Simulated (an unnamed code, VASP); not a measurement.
**Al: VASP beside the unnamed code**

```
Al
1.0
    -3.33805    2.92472    1.38770
     2.92472   -3.33805    1.38770
     2.42560    2.42560   -2.14471
Al
2
Cartesian
  -3.2724 2.8590 1.3877
  -0.6252 2.6375 0.3153
```

Alike in both runs: task single point; functional LDA; k mesh 18 × 18 × 12; occupations fermi-dirac, width 0.1 eV; no spin polarisation.

```csv
,VASP,unnamed code
version,VASP 6.6.1,unnamed code
potentials or method,"VASP PAW LDA potentials, release 64 (Al)","plane waves (420 eV) with PAW, scalar-relativistic"
plane-wave cutoff (eV),520,420
valence electrons in the cell,6,6
```

```tsv
	VASP	unnamed code	unnamed code less VASP
pressure (GPa)	-5.0	-5.1	-0.03
traceless stress, the component that is largest in VASP (GPa)	0.26	0.26	+0.004
```

The unnamed code warns that its potentials were made for another functional, while VASP's fit it. LDA's correlation is that of Perdew and Zunger in VASP and of Perdew and Wang (1992) in the unnamed code.
